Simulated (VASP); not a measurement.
Input of a VASP 6.6.1 run:

Contents of INCAR:

```
ALGO = Normal
EDIFF = 1E-7
EDIFFG = -0.04
ENCUT = 600
GGA = PE
GGA_COMPAT = F
IBRION = 2
ISIF = 3
ISMEAR = 0
ISPIN = 2
LASPH = T
LCHARG = F
LMAXMIX = 4
LORBIT = 11
LREAL = F
LWAVE = F
MAGMOM = -1 1 0 0 0 0
NELM = 200
NELMIN = 4
NSW = 90
PREC = Accurate
SIGMA = 0.1
```

KPOINTS

```
k-points
0
Gamma
  6 6 6
```

POSCAR

```
TiRuO4
1.0
   -1.8452864500      1.8452864500      4.6906235400
    1.8452864500     -1.8452864500      4.6906235400
    1.8452864500      1.8452864500     -4.6906235400
Ti Ru O
1 1 4
Direct
    0.0000000000      0.0000000000      0.0000000000
    0.7500000000      0.2500000000      0.5000000000
    0.9571521300      0.4571521300      0.5000000000
    0.2071521300      0.2071521300      0.0000000000
    0.5428478700      0.0428478700      0.5000000000
    0.7928478700      0.7928478700      0.0000000000
```

Potentials or basis: VASP PAW PBE potentials, release 64 (Ti_sv, Ru_pv, O).

Command:

```bash
$ cat potpaw_PBE.64/Ti_sv/POTCAR potpaw_PBE.64/Ru_pv/POTCAR potpaw_PBE.64/O/POTCAR > POTCAR
$ mpirun -np 1 vasp_std > vasp.out
```

Task: What does it give for the relaxed volume?

Result: 12.10 Å³/atom.

Task: Estimate the space group after relaxing (to 0.1 Å).

Result: I-4m2 (No. 119).

Task: What does it give for the net moment?

Result: 0.00 μB per cell.

Stress tensor (GPa, compression positive):
```
-0.24  0.00  0.00
 0.00 -0.24  0.00
 0.00  0.00 -0.52
```

Timing: the PBE cell relaxation behind this (6 atoms in its input) took 74 min on one MPI rank of Intel Xeon 8259CL. The host was shared with other jobs, which can slow a run.
